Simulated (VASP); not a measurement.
# CrO2 in VASP: notebook, part 2 of 3

VASP 6.6.1. Earlier steps stand in the parts before.

**4. Single point, PBE**

This run uses another cell than the first one.

INCAR reads:

```
PREC = Accurate ; ENCUT = 520
EDIFF = 1E-6 ; ISMEAR = -1
SIGMA = 0.02 ; LREAL = F
LASPH = T ; NELM = 60
ALGO = Normal ; ISIF = 2
LWAVE = F ; LCHARG = F
LDIPOL = T ; IDIPOL = 3
DIPOL = 0.5 0.5 0.312 ; GGA = PE
NBANDS = 19
```

KPOINTS reads:

```
regular mesh
0
Gamma
  12 12 1
```

POSCAR reads:

```
CrO2
1.0
    2.5992331896      0.0000000000      0.0000000000
   -1.2996165948      2.2510019725      0.0000000000
    0.0000000000      0.0000000000     28.8147732808
Cr O
1 2
Direct
    0.3333333333      0.6666666667      0.3123397818
    0.6666666667      0.3333333333      0.3520772018
    0.6666666667      0.3333333333      0.2726023618
```

Potentials or basis: VASP PAW PBE potentials, release 64 (Cr_pv, O).

Launch:

```
$ cat potpaw_PBE.64/Cr_pv/POTCAR potpaw_PBE.64/O/POTCAR > POTCAR
$ mpirun -np 1 vasp_std > vasp.out
```

OUTCAR:

```text
PREC = Accurate
   ENCUT = 520
   EDIFF = 1E-6
   ISMEAR = -1
   LREAL = F
   LASPH = T
   NELM = 60
   ISIF = 2
   GGA = PE

 ion  position               nearest neighbor table
   1  0.333  0.667  0.312-   2 1.89   3 1.89   2 1.89   3 1.89   2 1.89   3 1.89
   2  0.667  0.333  0.352-   1 1.89   1 1.89   1 1.89
   3  0.667  0.333  0.273-   1 1.89   1 1.89   1 1.89

  LATTYP: Found a hexagonal cell.
 ALAT       =     2.5992331896
 C/A-ratio  =    11.0858746326

  Lattice vectors:

 A1 = (   2.5992331896,   0.0000000000,   0.0000000000)
 A2 = (  -1.2996165948,   2.2510019725,   0.0000000000)
 A3 = (   0.0000000000,   0.0000000000,  28.8147732808)

Analysis of symmetry for initial positions (statically):
=====================================================================
 Subroutine PRICEL returns:
 Original cell was already a primitive cell.

 Routine SETGRP: Setting up the symmetry group for a
 hexagonal supercell.

 Subroutine GETGRP returns: Found 12 space group operations
 (whereof  6 operations were pure point group operations)
 out of a pool of 24 trial point group operations.

[... 167 lines left out ...]
 cond. band min:      -4.6613731972   @ k =   0.3333   0.3333   0.0000
 fundamental gap:      0.3951274934
 Fermi energy:        -4.8658398793

 k-point     1 :       0.0000    0.0000    0.0000
  band No.  band energies     occupation
      1     -49.4477      2.00000
      2     -49.2096      2.00000
      3     -49.2096      2.00000
      4     -25.7656      2.00000
      5     -23.8891      2.00000
      6     -12.2108      2.00000
[... 395 lines left out ...]
      6     -12.2448      2.00000
[... 11 lines left out ...]
     18       6.6809      0.00000
     19      10.2510      0.00000

------------------------ aborting loop because EDIFF is reached ----------------------------------------

 vacuum level on the upper side and lower side of the slab       (xc-potential included)        -0.009        -0.009

  FORCE on cell =-STRESS in cart. coord.  units (eV):
  Direction    XX          YY          ZZ          XY          YZ          ZX
  --------------------------------------------------------------------------------------
  -------------------------------------------------------------------------------------
  Total        1.4108988      1.4108988      1.4132555      0.0000000      0.0000000      0.0000000
  in kB       13.4081893     13.4081893     13.4305852      0.0000000      0.0000000      0.0000000
  external PRESSURE =      13.4156546 kB  Pullay stress =       0.0000000 kB

 VOLUME and BASIS-vectors are now :
 -----------------------------------------------------------------------------
  energy-cutoff  :      520.00
  volume of cell :      168.59
      direct lattice vectors                 reciprocal lattice vectors
     2.599233190  0.000000000  0.000000000     0.384728852  0.222123306  0.000000000
    -1.299616595  2.251001973  0.000000000     0.000000000  0.444246612  0.000000000
     0.000000000  0.000000000 28.814773281     0.000000000  0.000000000  0.034704420

 POSITION                                       TOTAL-FORCE (eV/Angst)
 -----------------------------------------------------------------------------------
     -0.00000      1.50067      9.00000         0.000000      0.000000      0.000000
      1.29962      0.75033     10.14502        -0.000000     -0.000000      0.643731
      1.29962      0.75033      7.85498         0.000000      0.000000     -0.643731
 -----------------------------------------------------------------------------------
    total drift:                               -0.000001      0.000000     -0.000051

  FREE ENERGIE OF THE ION-ELECTRON SYSTEM (eV)
  ---------------------------------------------------
  free  energy   TOTEN  =       -24.6180172882 eV

  energy  without entropy=      -24.6180168487  energy(sigma->0) =      -24.61801707

 vacuum level on the upper side and lower side of the slab         2.145         2.145
```

OSZICAR:

```text
N       E                     dE             d eps       ncg     rms          rms(c)
DAV:   1     0.211948047919E+03    0.21195E+03   -0.12354E+04   890   0.100E+03
DAV:   2    -0.904651894723E+01   -0.22099E+03   -0.21504E+03   976   0.284E+02
DAV:   3    -0.319790153028E+02   -0.22932E+02   -0.22840E+02   819   0.988E+01
[... 17 lines left out ...]
DAV:  21    -0.246180088064E+02   -0.14974E-04   -0.99502E-07   600   0.827E-03    0.138E-03
DAV:  22    -0.246180122329E+02   -0.34265E-05   -0.83288E-08   523   0.166E-03    0.130E-03
DAV:  23    -0.246180149960E+02   -0.27631E-05   -0.22535E-07   513   0.344E-03    0.775E-04
DAV:  24    -0.246180168897E+02   -0.18937E-05   -0.14034E-07   489   0.222E-03    0.176E-03
DAV:  25    -0.246180172882E+02   -0.39842E-06   -0.10775E-07   514   0.304E-03
   1 F= -.24618017E+02 E0= -.24618017E+02  d E =-.439462E-06
```

Wall time 50 s (1 thread of Intel Xeon 6975P-C (Granite Rapids), shared host); peak memory 0.29 GiB.

What came out:

| Item | Value |
| --- | --- |
| Free energy | -24.6180 eV |
| Largest force | 0.644 eV/Å |
| Band gap on the k mesh | 0.40 eV (least direct gap 1.65 eV) |

Forces on the atoms (eV/Å):
```
Cr   0.000  0.000  0.000
O    0.000  0.000  0.644
O    0.000  0.000 -0.644
```

Levels at points of the mesh, in eV from the valence-band top:
```
           k point  band 10  band 11  band 12  band 13  band 14  band 15
(0.00, 0.00, 0.00)    -3.35    -2.65     0.00     1.71     1.71     1.74
(0.50, 0.00, 0.00)    -3.10    -2.66    -1.13     1.06     1.34     2.75
```

**5. Single point, LDA**

This run uses another cell than the first one.

INCAR reads:

```
PREC = Accurate
ENCUT = 520
EDIFF = 1E-6
ISMEAR = 0
SIGMA = 0.01
LREAL = False
LASPH = True
NELM = 100
ALGO = Normal
ISIF = 2
LWAVE = False
LCHARG = True
LDIPOL = True
IDIPOL = 3
DIPOL = 0.5 0.5 0.312
GGA = CA
LELF = True
LVHAR = True
LVACPOTAV = True
NBANDS = 19
```

KPOINTS is that of step 4.

POSCAR is that of step 4.

Potentials or basis: VASP PAW LDA potentials, release 64 (Cr_pv, O).

Launch:

```
$ cat potpaw_LDA.64/Cr_pv/POTCAR potpaw_LDA.64/O/POTCAR > POTCAR
$ mpirun -np 1 vasp_std > vasp.out
```

OUTCAR:

```text
PREC = Accurate
   ENCUT = 520
   EDIFF = 1E-6
   ISMEAR = 0
   LREAL = False
   LASPH = True
   NELM = 100
   ISIF = 2
   GGA = CA

 ion  position               nearest neighbor table
   1  0.333  0.667  0.312-   2 1.89   3 1.89   2 1.89   3 1.89   2 1.89   3 1.89
   2  0.667  0.333  0.352-   1 1.89   1 1.89   1 1.89
   3  0.667  0.333  0.273-   1 1.89   1 1.89   1 1.89

  LATTYP: Found a hexagonal cell.
 ALAT       =     2.5992331896
 C/A-ratio  =    11.0858746326

  Lattice vectors:

 A1 = (   2.5992331896,   0.0000000000,   0.0000000000)
 A2 = (  -1.2996165948,   2.2510019725,   0.0000000000)
 A3 = (   0.0000000000,   0.0000000000,  28.8147732808)

Analysis of symmetry for initial positions (statically):
=====================================================================
 Subroutine PRICEL returns:
 Original cell was already a primitive cell.

 Routine SETGRP: Setting up the symmetry group for a
 hexagonal supercell.

 Subroutine GETGRP returns: Found 12 space group operations
 (whereof  6 operations were pure point group operations)
 out of a pool of 24 trial point group operations.

The static configuration has the point symmetry C_3v.
 The point group associated with its full space group is D_3h.

Analysis of symmetry for dynamics (positions and initial velocities):
=====================================================================
 Subroutine PRICEL returns:
 Original cell was already a primitive cell.

 Routine SETGRP: Setting up the symmetry group for a
 hexagonal supercell.

 Subroutine GETGRP returns: Found 12 space group operations
 (whereof  6 operations were pure point group operations)
 out of a pool of 24 trial point group operations.

The dynamic configuration has the point symmetry C_3v.
 The point group associated with its full space group is D_3h.

 Subroutine INISYM returns: Found 12 space group operations
[... 115 lines left out ...]
  Fermi-wavevector in a.u.,A,eV,Ry     =   0.854804  1.615345  9.941636  0.730690
  Thomas-Fermi vector in A             =   1.971456
   LORBIT       =      0    0 simple, 1 ext, 2 COOP (PROOUT), +10 PAW based schemes
   GGA     = CA    functional components
   LHFCALC =     F    Hartree Fock is set to
   AEXX    =    0.0000 exact exchange contribution
   IVDW    =     0    specifies the selected vdW correction
   LEPSILON=     F    determine dielectric tensor
   LRPA    =     F    only Hartree local field effects (RPA)
 non-spin polarized calculation
 Gauss-broadening in eV      SIGMA  =   0.01
  energy-cutoff  :      520.00
  volume of cell :      168.59
 maximum number of plane-waves:      4581
 NGX is ok and might be reduce to    20
   NGX =  9   NGY =  9   NGZ =107

 dipolmoment           0.000000      0.000000     -0.000004 electrons x Angstroem

 number of electron      24.0000007 magnetization

 dipolmoment           0.000000      0.000000      0.000004 electrons x Angstroem

 Free energy of the ion-electron system (eV)
  ---------------------------------------------------
  ext. energy  EPLUGINS =         0.00000000
  ---------------------------------------------------
  free energy    TOTEN  =       -27.47299013 eV

  energy without entropy =      -27.47299013  energy(sigma->0) =      -27.47299013

 E-fermi :  -5.2761     XC(G=0):  -2.3855

 val. band max:       -5.3892737595   @ k =   0.0000   0.0000   0.0000
 cond. band min:      -5.0008577562   @ k =   0.3333   0.3333   0.0000
 fundamental gap:      0.3884160033
 Fermi energy:        -5.2761153877

 k-point     1 :       0.0000    0.0000    0.0000
  band No.  band energies     occupation
      1     -49.4401      2.00000
      2     -49.1713      2.00000
      3     -49.1713      2.00000
      4     -25.8451      2.00000
      5     -23.9003      2.00000
      6     -12.5615      2.00000
[... 395 lines left out ...]
      6     -12.6689      2.00000
[... 11 lines left out ...]
     18       6.3027      0.00000
     19       9.8541      0.00000

------------------------ aborting loop because EDIFF is reached ----------------------------------------

  FORCE on cell =-STRESS in cart. coord.  units (eV):
  Direction    XX          YY          ZZ          XY          YZ          ZX
  --------------------------------------------------------------------------------------
  -------------------------------------------------------------------------------------
  Total       -1.4281523     -1.4281523     -0.6838542      0.0000000      0.0000000      0.0000000
  in kB      -13.5721538    -13.5721538     -6.4988692      0.0000000      0.0000000      0.0000000
  external PRESSURE =     -11.2143923 kB  Pullay stress =       0.0000000 kB

 VOLUME and BASIS-vectors are now :
 -----------------------------------------------------------------------------
  energy-cutoff  :      520.00
  volume of cell :      168.59
      direct lattice vectors                 reciprocal lattice vectors
     2.599233190  0.000000000  0.000000000     0.384728852  0.222123306  0.000000000
    -1.299616595  2.251001973  0.000000000     0.000000000  0.444246612  0.000000000
     0.000000000  0.000000000 28.814773281     0.000000000  0.000000000  0.034704420

 POSITION                                       TOTAL-FORCE (eV/Angst)
 -----------------------------------------------------------------------------------
     -0.00000      1.50067      9.00000        -0.000000      0.000000     -0.000000
      1.29962      0.75033     10.14502         0.000000     -0.000000     -0.272461
      1.29962      0.75033      7.85498         0.000000     -0.000000      0.272461
 -----------------------------------------------------------------------------------
    total drift:                               -0.000001      0.000000     -0.000066

  FREE ENERGIE OF THE ION-ELECTRON SYSTEM (eV)
  ---------------------------------------------------
  free  energy   TOTEN  =       -27.4729901329 eV

  energy  without entropy=      -27.4729901329  energy(sigma->0) =      -27.47299013

 vacuum level on the upper side and lower side of the slab         2.177         2.177
```

OSZICAR:

```text
N       E                     dE             d eps       ncg     rms          rms(c)
DAV:   1     0.208914895561E+03    0.20891E+03   -0.12339E+04   890   0.100E+03
DAV:   2    -0.122718492138E+02   -0.22119E+03   -0.21558E+03   973   0.285E+02
DAV:   3    -0.347170151466E+02   -0.22445E+02   -0.22349E+02   810   0.981E+01
[... 16 lines left out ...]
DAV:  20    -0.274729823263E+02   -0.20062E-04   -0.13911E-06   591   0.900E-03    0.265E-03
DAV:  21    -0.274729842938E+02   -0.19674E-05   -0.22337E-07   529   0.500E-03    0.875E-04
DAV:  22    -0.274729878770E+02   -0.35833E-05   -0.27537E-07   529   0.354E-03    0.133E-03
DAV:  23    -0.274729892343E+02   -0.13572E-05   -0.12606E-07   508   0.362E-03    0.819E-04
DAV:  24    -0.274729901329E+02   -0.89859E-06   -0.65684E-08   487   0.149E-03
   1 F= -.27472990E+02 E0= -.27472990E+02  d E =-.960392E-60
```

stdout:

```text
POSCAR found type information on POSCAR CrO
 POSCAR found :  2 types and       3 ions
 scaLAPACK will be used
 LDA part: xc-table for (Slater(with rela. corr.)+CA(PZ))
 , standard interpolation
 POSCAR, INCAR and KPOINTS ok, starting setup
 FFT: planning ... GRIDC
 FFT: planning ... GRID_SOFT
 FFT: planning ... GRID
 WAVECAR not read
 entering main loop
 -----------------------------------------------------------------------------
|                                                                             |
|           W    W    AA    RRRRR   N    N  II  N    N   GGGG   !!!           |
|           W    W   A  A   R    R  NN   N  II  NN   N  G    G  !!!           |
|           W    W  A    A  R    R  N N  N  II  N N  N  G       !!!           |
|           W WW W  AAAAAA  RRRRR   N  N N  II  N  N N  G  GGG   !            |
|           WW  WW  A    A  R   R   N   NN  II  N   NN  G    G                |
|           W    W  A    A  R    R  N    N  II  N    N   GGGG   !!!           |
|                                                                             |
|     Did not find any points to average over, which means that no vacuum     |
|     field-free region was found. Please increase the size of  your cell     |
|     in the dimension of the dipole correction to obtain accurate            |
|     workfunction values.                                                    |
|                                                                             |
 -----------------------------------------------------------------------------
```

It took 44 s on 1 thread of Intel Xeon 6975P-C (Granite Rapids), shared host; peak memory 0.23 GiB.

What came out:

* Free energy: -27.4730 eV
* Largest force: 0.272 eV/Å
* Band gap on the k mesh: 0.39 eV (least direct gap 1.68 eV)

Forces in eV/Å, atoms in the order of the input:
```
Cr   0.000  0.000  0.000
O    0.000  0.000 -0.272
O    0.000  0.000  0.272
```

[end of part 2 of 3]
